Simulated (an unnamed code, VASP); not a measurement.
Ti: VASP beside the unnamed code

```
Ti
1.0
    -1.45408    1.45408    2.05531
    -1.45408   -4.36223    2.05531
     4.36223    1.45408    2.05531
Ti
4
Direct
  0.00000 0.75000 0.25000
  0.50000 0.25000 0.25000
  0.00000 0.25000 0.75000
  0.50000 0.75000 0.75000
```

Alike in both runs: task single point; functional PBE; k mesh 8 × 6 × 6; occupations gaussian, width 0.2 eV; no spin polarisation.

|  | VASP | unnamed code |
| --- | --- | --- |
| version | VASP 6.6.1 | unnamed code |
| potentials or method | VASP PAW PBE potentials, release 64 (Ti_sv) | scalar-relativistic, plane waves, PAW |
| plane-wave cutoff (eV) | 550 | 420 |
| valence electrons in the cell | 48 | 48 |

```csv
,VASP,unnamed code,unnamed code less VASP
gap on the k mesh at the Fermi level (eV),none,none,-
pressure (GPa),-0.1,0.1,+0.25
"traceless stress, the component that is largest in VASP (GPa)",0.10,0.10,+0.001
```

A gap of «none» marks a metal or a gap that the smearing closes.

Cost of the runs:

- unnamed code: 17 s of wall time on 1 thread of an Intel Xeon at 2.5 GHz (Skylake/Cascade Lake), started by `dft run input.yaml --threads 1 --pin off --max-ram 2560MiB --backend cpu --events-out ev --progress --plain --runs-dir out`.

Each time is that of a single run on a shared host, so it is rough. A time includes anything else that the run computed. The unnamed code was a development build.
